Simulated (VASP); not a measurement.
A run of VASP 6.6.1 is set up as follows.

INCAR

```
SYSTEM = Tm3BF
PREC     = Accurate       ! precision mode
ENCUT    = 600            ! plane-wave cutoff, eV
EDIFF    = 1E-6           ! SCF threshold, eV
ISMEAR   = 0              ! smearing method
SIGMA    = 0.1            ! smearing width, eV
LREAL    = .FALSE.        ! projectors in reciprocal space
LASPH    = .TRUE.         ! aspherical terms in the spheres
NELM     = 200            ! most SCF steps
ALGO     = Normal         ! electronic algorithm
ISIF     = 2              ! what is computed and relaxed
LWAVE    = .FALSE.        ! write WAVECAR
LCHARG   = .TRUE.         ! write CHGCAR
GGA      = PE             ! functional
LELF     = .TRUE.         ! ELF
LVHAR    = .TRUE.       
NBANDS   = 26             ! bands
GGA_COMPAT= .FALSE.      
LMAXMIX  = 6              ! l up to which the mixer works
```

Contents of KPOINTS:

```
regular mesh
0
G
  4 4 6
  0 0 0
```

Contents of POSCAR:

```
Tm3BF
1.0
    5.8755078583      0.0000000000      0.0000000000
    0.0000000000      5.8755078583      0.0000000000
    0.0000000000      0.0000000000      4.0278129018
Tm B F
3 1 1
Direct
    0.0000000000      0.5000000000      0.0000000000
    0.5000000000      0.0000000000      0.0000000000
    0.0000000000      0.0000000000      0.0000000000
    0.5000000000      0.5000000000      0.5000000000
    0.0000000000      0.0000000000      0.5000000000
```

Potentials or basis: VASP PAW PBE potentials, release 64 (Tm_3, B, F), 4f in core.

Launch:

```console
$ cat potpaw_PBE.64/Tm_3/POTCAR potpaw_PBE.64/B/POTCAR potpaw_PBE.64/F/POTCAR > POTCAR
$ mpirun -np 1 vasp_std > vasp.out
```

Problem. What does it give for the pressure?

Solution. 0.6 GPa.

Problem. What does it give for the band gap on the k mesh?

Solution. Zero (an odd number of electrons rules out a gap without spin polarisation).

Stress tensor (GPa, compression positive):
```
0.23 0.00 0.00
0.00 0.23 0.00
0.00 0.00 1.47
```

Caveat: spin-orbit coupling is left out, which moves the levels of the heavy elements; the 4f electrons are frozen in the core, so they carry no moment and show no levels; an odd number of electrons without spin polarisation forces a metal; a magnetic or distorted state may lie lower; the run has no spin polarisation. With open d or f shells a metallic result of PBE can be an artefact of self-interaction; +U or a hybrid may open a gap.

Run time: the PBE single point behind this (5 atoms in its input) took 37 s on one MPI rank of Intel Xeon 6975P-C (Granite Rapids). The host was shared with other jobs.
